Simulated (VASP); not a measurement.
Input of a VASP 6.6.1 run:

The input INCAR:

```
SYSTEM = SbC2
PREC = Accurate
ENCUT = 520
EDIFF = 1E-7
ISMEAR = 0
SIGMA = 0.1
LREAL = .False.
LASPH = .True.
NELM = 80
ALGO = Normal
ISIF = 2
LWAVE = .False.
LCHARG = .False.
GGA = PE
NBANDS = 22
```

KPOINTS

```
Automatic mesh
0
Gamma
  12 12 6
  0 0 0
```

Contents of POSCAR:

```
SbC2
1.0
    3.4125457654      0.0000000000      0.0000000000
   -1.7062728827      2.9553513244      0.0000000000
    0.0000000000      0.0000000000      7.8063053669
Sb C
2 4
Direct
    0.0000000000      0.0000000000      0.5000000000
    0.0000000000      0.0000000000      0.0000000000
    0.6666666667      0.3333333333      0.3384750333
    0.3333333333      0.6666666667      0.6615249667
    0.3333333333      0.6666666667      0.8384750333
    0.6666666667      0.3333333333      0.1615249667
```

Potentials or basis: VASP PAW PBE potentials, release 64 (Sb, C).

Run with:

```sh
$ cat potpaw_PBE.64/Sb/POTCAR potpaw_PBE.64/C/POTCAR > POTCAR
$ mpirun -np 1 vasp_std > vasp.out
```

(1) Predict the band gap on the k mesh.

(2) What does it give for the largest force?

## Answers

(1) zero (bands 13 and 14 overlap by 2.70 eV).

(2) 0.050 eV/Å.

Caveat: spin-orbit coupling is left out, which moves the levels of the heavy elements.

Run time: the PBE single point behind this (6 atoms in its input) took 71 s on one MPI rank of Intel Xeon 6975P-C (Granite Rapids). The host was shared with other jobs.
